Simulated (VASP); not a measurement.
Runs of VASP 6.6.1 on Ni. The structure is that of space group Fm-3m (No. 225), or close to it. The cells are those of the table. 

```csv
cell,gap on the mesh (eV),pressure (GPa)
"a = 2.465 Å, angles 60.0°, 1 atom",none,(a)
"a = 2.414 Å, angles 60.0°, 1 atom",none,12.1
"a = 2.440 Å, angles 60.0°, 1 atom",none,4.3
"a = 2.490 Å, angles 60.0°, 1 atom",none,-8.0
```

Alike in all rows: task single point; level HSE06; potentials or basis VASP PAW PBE potentials, release 64 (Ni); no spin polarisation; k mesh 6 × 6 × 6; cutoff (eV) 520; smearing fermi-dirac 0.1 eV.

Task: Estimate the missing entries.

Result: (a) -2.6.

Caveats: all runs use coarse meshes; the PAW data sets were made with another functional, which shifts forces and pressure a little; the run has no spin polarisation.

A gap of «none» marks levels without a gap at the run's occupations.

Timing: 4 timed runs behind this (HSE06 single point) needed 4.2 to 4.9 min of wall time each, on one MPI rank of AMD EPYC 7R13 (Zen 3). Launch command: `mpirun -np 1 vasp_std > vasp.out`. The hosts were shared, so the times are rough.
